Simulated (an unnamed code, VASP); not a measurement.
One calculation of TaN, two programs

```
Ta N
1.0
     2.93800    0.00000    0.00000
    -1.46900    2.54438    0.00000
     0.00000    0.00000    2.88300
Ta N
1 1
Direct
  0.33333 0.66667 0.50000
  0.00000 0.00000 0.00000
```

Alike in both runs: task single point; functional r2SCAN; k mesh 24 × 24 × 18; occupations gaussian, width 0.15 eV; no spin polarisation.

```csv
,VASP,unnamed code
version,VASP 6.6.1,unnamed code
potentials or method,"VASP PAW PBE potentials, release 64 (Ta_pv, N)","scalar-relativistic, plane waves, PAW"
plane-wave cutoff (eV),520,500
valence electrons in the cell,16,18
```

|  | VASP | unnamed code | unnamed code less VASP |
| --- | --- | --- | --- |
| gap on the k mesh at the Fermi level (eV) | none | none | - |
| pressure (GPa) | 1.4 | -0.2 | -1.62 |
| traceless stress, the component that is largest in VASP (GPa) | 0.67 | 0.51 | -0.157 |

VASP's potentials were made for PBE, not for r2SCAN. A gap of «none» marks a metal or a gap that the smearing closes. With one functional, cell and mesh, what is left measures potentials, basis and numerics. VASP's potentials hold 16 valence electrons a cell and the unnamed code's 18, so a difference there can come from the potentials and not from the codes.

Spin-orbit coupling is off throughout.

How long it took:

|  | VASP | unnamed code |
| --- | --- | --- |
| wall time | not given | 25 s |
| run on | 1 core | 1 thread |
| processor | Intel Xeon Platinum 8124M (Skylake/Cascade Lake) | virtual AMD Turin (Zen 5) |
| launch command | `mpirun -np 1 vasp_std > vasp.out` | `dft run input.yaml --threads 1 --pin off --max-ram 2560MiB --backend cpu --events-out ev --progress --plain --runs-dir out` |

Each run was timed once on a shared host, so it is rough. A run may also have computed things that aren't shown. The unnamed code was a development build.
